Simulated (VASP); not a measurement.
Ti, 3 atoms in the cell. The cell holds a slab with vacuum, 3 atoms: a = 2.894 Å, b = 2.894 Å, c = 28.477 Å, α = 90.00°, β = 90.00°, γ = 120.00°. 

| Quantity | Value |
| --- | --- |
| Program | VASP 6.6.1 |
| Task | single point |
| Functional | PBE |
| Dispersion | D3(BJ) |
| Potentials or basis | VASP PAW PBE potentials, release 64 (Ti_sv) |
| Cutoff | 400 eV |
| k mesh | 15 × 15 × 1 |
| Occupations | methfessel-paxton, width 0.1 eV |
| Spin | no spin polarisation |
| Dipole correction | yes |
| Further INCAR settings | ALGO = Normal; EDIFF = 1e-06; NBANDS = 25; NELMDL = -8 |

Potentials or basis: VASP PAW PBE potentials, release 64 (Ti_sv).

The run is started by

```sh
$ cat potpaw_PBE.64/Ti_sv/POTCAR > POTCAR
$ mpirun -np 1 vasp_std > vasp.out
```

Hardware: 1 thread of Intel Xeon 8481C, with other jobs on the host.

How long does it take, and how much memory?

It took 3.2 min on 1 thread of Intel Xeon 8481C, with other jobs on the host, peak memory 0.3 GiB. Counts: scf iterations 31, k points 27.
